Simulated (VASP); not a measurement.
Wanted: the native input for a VASP 6.6.1 run.

```
Task                   : relaxation of cell and atoms
Functional             : LDA
Potentials or basis    : VASP PAW LDA potentials, release 64 (Ga_d, P)
Cutoff                 : 500 eV
k mesh                 : 10 × 10 × 10
Occupations            : gaussian, width 0.01 eV
Spin                   : no spin polarisation
Target pressure        : 5 GPa
Dipole correction      : no
Further INCAR settings : ALGO = Normal; EDIFF = 1e-07; IBRION = 2; EDIFFG = -0.001; NSW = 80; ISIF = 3
```

The structure of GaP lies in POSCAR:

```
GaP
1.0
    0.0000000000      2.6514294726      2.6514294726
    2.6514294726      0.0000000000      2.6514294726
    2.6514294726      2.6514294726      0.0000000000
Ga P
1 1
Direct
    0.0000000000      0.0000000000      0.0000000000
    0.7500000000      0.7500000000      0.7500000000
```

These files were run (other wordings do the same):

INCAR

```
PREC = Accurate
ENCUT = 500
EDIFF = 1E-7
ISMEAR = 0
SIGMA = 0.01
LREAL = F
LASPH = T
NELM = 120
ALGO = Normal
ISIF = 3
LWAVE = F
LCHARG = F
IBRION = 2
NSW = 80
EDIFFG = -0.001
PSTRESS = 50.0
GGA_COMPAT = F
NELMIN = 4
```

KPOINTS

```
Automatic mesh
0
Gamma
  10 10 10
```

Potentials or basis: VASP PAW LDA potentials, release 64 (Ga_d, P).

Command:

```bash
$ cat potpaw_LDA.64/Ga_d/POTCAR potpaw_LDA.64/P/POTCAR > POTCAR
$ mpirun -np 1 vasp_std > vasp.out
```

It gave:

```
Relaxed volume                                             : 18.66 Å³/atom
Relaxed cell                                               : a = 3.751 Å, b = 3.751 Å, c = 3.751 Å, α = 60.00°, β = 60.00°, γ = 60.00°
Space group after relaxing (to 0.1 Å)                      : F-43m (No. 216)
Energy change on relaxing (the run minimises the enthalpy) : -0.6 meV/atom
Ionic steps                                                : 3
Pressure after relaxing                                    : 5.0 GPa
Band gap on the k mesh                                     : 1.31 eV (least direct gap 2.32 eV)
```

Caveat: the cell is relaxed towards a set pressure, so the run minimises the enthalpy, not the energy.

Wall time 33 s on 1 thread of Intel Xeon 8259CL, with other jobs on the host, peak memory 0.16 GiB.
